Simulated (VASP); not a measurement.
# Si (a cell with a defect): relaxation of the atoms with LDA

Si (a cell with a defect):

```
Si
1.0
     0.00000    5.40194   -5.40194
     5.40194    5.40194    0.00000
     5.40194    0.00000   -5.40194
Si
15
Direct
  0.75000 0.25000 0.25000
  0.12500 0.62500 0.12500
  0.62500 0.12500 0.12500
  0.62500 0.62500 0.12500
  0.12500 0.12500 0.62500
  0.12500 0.62500 0.62500
  0.62500 0.12500 0.62500
  0.62500 0.62500 0.62500
  0.25000 0.75000 0.25000
  0.25000 0.25000 0.25000
  0.75000 0.75000 0.25000
  0.25000 0.75000 0.75000
  0.25000 0.25000 0.75000
  0.75000 0.75000 0.75000
  0.75000 0.25000 0.75000
```

This cell differs from its parent crystal: atoms taken out.

```json
{
 "Program": "VASP 6.6.1",
 "Task": "relaxation of the atoms",
 "Functional": "LDA",
 "Potentials or basis": "VASP PAW LDA potentials, release 64 (Si)",
 "Cutoff": "520 eV",
 "k mesh": "3 × 3 × 3",
 "Occupations": "gaussian, width 0.02 eV",
 "Spin": "no spin polarisation",
 "Dipole correction": "no",
 "Charge": "-2",
 "Further INCAR settings": "LREAL = Auto; ALGO = Normal; EDIFF = 1e-07; IBRION = 2; EDIFFG = -0.02; NSW = 80; NELECT = 62.0"
}
```

```json
{
  "Energy gained by relaxing": "35.1 meV/atom",
  "Ionic steps": "8",
  "Largest force after relaxing": "0.007 eV/Å"
}
```

Forces in eV/Å, atoms in the order of the input:
```
Si   0.003 -0.003  0.003
Si   0.000  0.000 -0.004
Si   0.004  0.000  0.000
Si   0.000 -0.004  0.000
Si   0.000  0.004  0.000
Si  -0.004  0.000  0.000
Si   0.000  0.000  0.004
Si   0.000  0.000  0.000
Si  -0.003 -0.003 -0.003
Si   0.003  0.003 -0.003
Si  -0.004  0.004  0.004
Si   0.004 -0.004  0.004
Si  -0.003  0.003  0.003
Si   0.004  0.004 -0.004
Si  -0.004 -0.004 -0.004
```

The path:
```
step  energy change (eV)  largest force (eV/Å)  pressure (GPa)
   1              0.0000                0.7875            7.53
   2             -0.1289                0.6545            7.11
   3             -0.3317                0.5660            6.36
   4             -0.4780                0.3531            4.44
   5             -0.4938                0.2985            4.96
   6             -0.5248                0.1056            4.64
   7             -0.5260                0.0436            4.68
   8             -0.5265                0.0066            4.67
```

Final structure:
```
CELL_PARAMETERS angstrom
0.00000 5.40194 -5.40194
5.40194 5.40194 0.00000
5.40194 0.00000 -5.40194
ATOMIC_POSITIONS crystal
Si 0.79244 0.23585 0.23585
Si 0.13143 0.61857 0.13143
Si 0.61857 0.13143 0.13143
Si 0.61857 0.61857 0.13143
Si 0.13143 0.13143 0.61857
Si 0.13143 0.61857 0.61857
Si 0.61857 0.13143 0.61857
Si 0.62500 0.62500 0.62500
Si 0.23585 0.79244 0.23585
Si 0.23585 0.23585 0.23585
Si 0.75140 0.75140 0.24579
Si 0.24579 0.75140 0.75140
Si 0.23585 0.23585 0.79244
Si 0.75140 0.75140 0.75140
Si 0.75140 0.24579 0.75140
```

Levels at points of the mesh, in eV from the Fermi level:
| k point | band 27 | band 28 | band 29 | band 30 | band 31 | band 32 | band 33 | band 34 | band 35 | band 36 |
| --- | --- | --- | --- | --- | --- | --- | --- | --- | --- | --- |
| (0.00, 0.00, 0.00) | -0.96 | -0.96 | -0.96 | -0.11 | -0.11 | 0.01 | 0.01 | 0.01 | 0.25 | 0.84 |

Run time: 6.6 min on 1 thread of Intel(R) Xeon(R) Platinum 8259CL CPU @ 2.50GHz (Skylake/Cascade Lake), on a shared host, peak memory 0.36 GiB.

Caveat: the cell carries a net charge on a neutralising background, which shifts energy and pressure; the cell differs from its parent crystal (atoms taken out); the cell is charged against a uniform background, so pressure and absolute levels hang on convention.
